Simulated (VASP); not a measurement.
A run of VASP 6.6.1 is set up as follows.

INCAR

```
ALGO = Normal
EDIFF = 1E-6
ENCUT = 600
GGA = PE
GGA_COMPAT = False
ISIF = 2
ISMEAR = 0
LASPH = True
LCHARG = False
LREAL = False
LWAVE = False
NBANDS = 24
NELM = 120
PREC = Accurate
SIGMA = 0.1
```

KPOINTS

```
k-points
0
Gamma
  4 4 2
```

The input POSCAR:

```
Mg5Te3
1.0
    3.9070742168      0.0000000000      0.0000000000
    0.0000000000      3.9070742168      0.0000000000
    0.0000000000      0.0000000000     13.2617364155
Mg Te
5 3
Direct
    0.0000000000      0.0000000000      0.8763523457
    0.0000000000      0.0000000000      0.1236476543
    0.0000000000      0.0000000000      0.3790766389
    0.0000000000      0.0000000000      0.6209233611
    0.5000000000      0.5000000000      0.0000000000
    0.5000000000      0.5000000000      0.2184420796
    0.5000000000      0.5000000000      0.5000000000
    0.5000000000      0.5000000000      0.7815579204
```

Potentials or basis: VASP PAW PBE potentials, release 64 (Mg, Te).

Command:

```bash
$ cat potpaw_PBE.64/Mg/POTCAR potpaw_PBE.64/Te/POTCAR > POTCAR
$ mpirun -np 1 vasp_std > vasp.out
```

**Question.** Predict the band gap on the k mesh.

**Answer.** Zero (bands 14 and 15 overlap by 1.50 eV).

**Question.** Predict the pressure.

**Answer.** 0.5 GPa.

**Question.** Estimate the largest force.

**Answer.** 0.229 eV/Å.

Stress tensor (GPa, compression positive):
```
 0.92  0.00  0.00
 0.00  0.92  0.00
 0.00  0.00 -0.22
```

Caveat: the k points lie up to 0.40 Å⁻¹ apart, too coarse for converged energies and pressures of a metal; spin-orbit coupling is left out, which moves the levels of the heavy elements.

Run time: the PBE single point behind this (8 atoms in its input) took 63 s (wall time) on one MPI rank of Intel Xeon (Emerald Rapids). The host was shared, so the time is rough.
